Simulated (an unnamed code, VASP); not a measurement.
**B: VASP beside the unnamed code**

```
CELL_PARAMETERS angstrom
1.43741 -2.73707 0.00000
1.43741 2.73707 0.00000
0.00000 0.00000 5.46633
ATOMIC_POSITIONS crystal
B 0.15541 0.84459 0.70491
B 0.84459 0.15541 0.70491
B 0.84459 0.15541 0.29509
B 0.15541 0.84459 0.29509
B 0.34674 0.65326 0.00000
B 0.65326 0.34674 0.00000
```

Alike in both runs: functional PBE; k mesh 6 × 6 × 4; occupations gaussian, width 0.1 eV; no spin polarisation.

The unnamed code relaxed the structure, and its values are those at the end. VASP's run is a single point on that final structure, the one shown.

|  | VASP | unnamed code |
| --- | --- | --- |
| version | VASP 6.6.1 | unnamed code |
| potentials or method | VASP PAW PBE potentials, release 64 (B) | scalar-relativistic, plane waves, PAW |
| plane-wave cutoff (eV) | 520 | 420 |
| valence electrons in the cell | 18 | 18 |

```tsv
	VASP	unnamed code	unnamed code less VASP
gap on the k mesh at the Fermi level (eV)	none	none	-
pressure (GPa)	0.0	-0.1	-0.01
rms of the force components (eV/Å)	0.004	0.003	-0.0005
```

A gap of «none» marks a metal or a gap that the smearing closes.

The k mesh is coarse, so the values compare programs but aren't converged.

Run times:

- unnamed code: 28 s of wall time on 1 thread of an Arm Neoverse V1, started by `dft run input.yaml --threads 1 --pin off --max-ram 2560MiB --backend cpu --events-out ev --progress --plain --runs-dir out`.

Each run was timed once on a shared host, so it is rough. The unnamed code's time covers its whole relaxation, of 18 steps. The unnamed code was a development build. These times show the scale of the cost.
